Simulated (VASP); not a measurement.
Here is a VASP 6.6.1 calculation.

Contents of INCAR:

```
SYSTEM = LiBe16
PREC     = Accurate       ! precision mode
ENCUT    = 520            ! plane-wave cutoff, eV
EDIFF    = 1E-6           ! SCF threshold, eV
ISMEAR   = 0              ! smearing method
SIGMA    = 0.1            ! smearing width, eV
LREAL    = Auto         
LASPH    = .True.         ! aspherical terms in the spheres
NELM     = 80             ! most SCF steps
ALGO     = Normal         ! electronic algorithm
ISIF     = 2              ! what is computed and relaxed
LWAVE    = .False.        ! write WAVECAR
LCHARG   = .False.        ! write CHGCAR
GGA      = PE             ! functional
NBANDS   = 32             ! bands
```

File KPOINTS:

```
regular mesh
0
Gamma
  4 4 3
  0 0 0
```

File POSCAR:

```
LiBe16
1.0
   -2.2900000000     -3.9663960000      0.0000000000
    3.4350000000     -1.9831980000      0.0000000000
    0.0000000000      0.0000000000      7.1768600000
Be Li
16 1
Direct
    0.7545760213      0.4975240433      0.0250356005
    0.5039023851      0.3254836861      0.2560197635
    0.7506874046      0.3809415303      0.5218602564
    0.5381294897      0.5099608534      0.7697872050
    0.4939770423     -0.0178013313     -0.0030718169
    0.2507484439      0.8337187588      0.2511630434
    0.5331147659     -0.0996739988      0.4795424461
    0.1972262543      0.7907907198      0.7833374205
    0.2490830433      0.4867572545      0.0142084421
    0.0005253857      0.3287700533      0.2645048113
    0.2528059405      0.5236630578      0.4870160488
   -0.0314737549      0.3863176423      0.7864635788
   -0.0080708825      0.0079958309      0.0118190964
    0.7500917312      0.8272291308      0.2419416012
   -0.0193740960     -0.0814470684      0.4901806640
    0.7454324812      0.9701838084      0.7417544720
    0.2918303107      0.1633328709      0.6562254245
```

Potentials or basis: VASP PAW PBE potentials, release 64 (Be, Li_sv).

Run with:

```console
$ cat potpaw_PBE.64/Be/POTCAR potpaw_PBE.64/Li_sv/POTCAR > POTCAR
$ mpirun -np 1 vasp_std > vasp.out
```

Question: What does it give for the largest force?

Answer: 0.493 eV/Å.

Question: Predict the band gap on the k mesh.

Answer: Zero (an odd number of electrons rules out a gap without spin polarisation).

Forces in eV/Å, atoms in the order of the input:
```
Be  -0.060  0.051  0.041
Be  -0.001  0.099  0.118
Be   0.230 -0.042  0.051
Be   0.117 -0.246  0.170
Be  -0.069 -0.022 -0.087
Be  -0.105  0.091 -0.183
Be   0.072  0.036  0.003
Be  -0.129  0.417 -0.122
Be   0.042 -0.015  0.052
Be   0.028  0.084 -0.063
Be   0.030  0.191  0.135
Be  -0.150  0.174  0.120
Be  -0.007  0.019 -0.028
Be   0.004 -0.044 -0.094
Be   0.270 -0.352 -0.187
Be  -0.124 -0.017 -0.134
Li  -0.147 -0.422  0.208
```

Caveat: the k points lie up to 0.40 Å⁻¹ apart, too coarse for converged energies and pressures of a metal.

The PBE single point behind this (17 atoms in its input) took 1.7 min of wall time on one MPI rank of Intel Xeon 6975P-C (Granite Rapids). The host was shared with other jobs, which can slow a run.
